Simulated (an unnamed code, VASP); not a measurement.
# One calculation of P4C, two programs

```
P C
1.0
     3.54674   -3.72432    0.00000
     3.54674    3.72432    0.00000
     0.00000    0.00000    3.18487
P C
4 1
Direct
  0.81060 0.18940 0.50000
  0.18940 0.81060 0.50000
  0.28520 0.28520 0.00000
  0.71480 0.71480 0.00000
  0.00000 0.00000 0.00000
```

Change from the starting cell: species swapped into the OsCl4 type (Cmmm, No. 65).

Alike in both runs: task single point; functional PBE; k mesh 4 × 4 × 6; occupations gaussian, width 0.1 eV; no spin polarisation.

|  | VASP | unnamed code |
| --- | --- | --- |
| version | VASP 6.6.1 | unnamed code |
| potentials or method | VASP PAW PBE potentials, release 64 (P, C) | scalar-relativistic, plane waves, PAW |
| plane-wave cutoff (eV) | 520 | 420 |
| valence electrons in the cell | 24 | 24 |

The unnamed code gave:

| Property | Result |
| --- | --- |
| gap on the k mesh at the Fermi level (eV) | none |
| pressure (GPa) | -10.5 |
| traceless stress, the component that is largest in VASP (GPa) | 4.68 |
| rms of the force components (eV/Å) | 0.192 |

Problem. Which values does VASP return?

Solution. gap on the k mesh at the Fermi level (eV): none; pressure (GPa): -10.7; traceless stress, the component that is largest in VASP (GPa): 4.73; rms of the force components (eV/Å): 0.199.

Atom by atom the forces differ by 0.016 eV/Å (rms over components). A gap of «none» marks a metal or a gap that the smearing closes.

How long it took:

|  | VASP | unnamed code |
| --- | --- | --- |
| wall time | not given | 2.7 s |
| run on | 1 core | 1 thread |
| processor | AMD EPYC 9R45 (Zen 5) | Intel Xeon at 2.7 GHz |
| launch command | `mpirun -np 1 vasp_std > vasp.out` | `dft run input.yaml --threads 1 --pin off --max-ram 2560MiB --backend cpu --events-out ev --progress --plain --runs-dir out` |

Each run was timed once on a shared host, so it is rough. A time includes anything else that the run computed. The unnamed code was a development build. These times show the scale of the cost.
